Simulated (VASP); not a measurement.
A run of VASP 6.6.1 is set up as follows.

File INCAR:

```
PREC     = Accurate       # precision mode
ENCUT    = 910            # plane-wave cutoff, eV
EDIFF    = 1E-6           # SCF threshold, eV
ISMEAR   = -1             # smearing method
SIGMA    = 0.02           # smearing width, eV
LREAL    = Auto         
LASPH    = T              # aspherical terms in the spheres
NELM     = 120            # most SCF steps
ALGO     = Normal         # electronic algorithm
ISIF     = 2              # what is computed and relaxed
LWAVE    = F              # write WAVECAR
LCHARG   = F              # write CHGCAR
GGA      = PE             # functional
NBANDS   = 63             # bands
GGA_COMPAT= F
```

KPOINTS

```
Automatic mesh
0
Gamma
  1 1 1
```

Contents of POSCAR:

```
CSO
1.0
    7.6528630000      0.0000000000      0.0000000000
    0.0000000000      7.6528630000      0.0000000000
    0.0000000000      0.0000000000      7.6528630000
O C S
6 6 6
Direct
    0.5605353186      0.7658049020     -0.0128056650
    0.7884238879      0.1462459213     -0.0354377179
    0.5444237013      0.0796956642      0.6457713930
    0.7195869049      0.3344499960      0.3936827302
    0.4245208623      0.4094284714      1.0168874054
    0.8449517520      0.6975167333      0.6485415981
    0.5897662091      0.7790417782      0.1326693030
    0.8997939725      0.0637016500      0.0223968468
    0.4254224857      0.0018947157      0.6075896040
    0.8721572567      0.3241139950      0.4026074947
    0.4558032726      0.4495703111      0.8727452719
    0.8824801907      0.6341940265      0.7768073203
    0.6137441635      0.8005239346      0.3338750478
    1.0480130116     -0.0396714275      0.1079857303
    0.2736100202     -0.1077766582      0.5384390130
    1.0697565081      0.3052191056      0.4336285649
    0.4757043214      0.5078622210      0.6760999119
    0.9397136732      0.5845002060      0.9607907524
```

Potentials or basis: VASP PAW PBE potentials, release 64 (O_h, C_h, S).

Launch:

```sh
$ cat potpaw_PBE.64/O_h/POTCAR potpaw_PBE.64/C_h/POTCAR potpaw_PBE.64/S/POTCAR > POTCAR
$ mpirun -np 1 vasp_gam > vasp.out
```

(1) Estimate the largest force.

(2) Predict the pressure.

Answers

(1) 4.685 eV/Å.

(2) 4.3 GPa.

Caveat: the k points lie up to 0.82 Å⁻¹ apart; the cutoff is under 1.25 times the usual one of these potentials, so pressure, stress and relaxed cells hold a basis-set (Pulay) error.

Cost: the PBE single point behind this (18 atoms in its input) needed 88 s of wall time on one MPI rank of Intel Xeon Platinum 8375C (Ice Lake). The host was shared with other jobs.
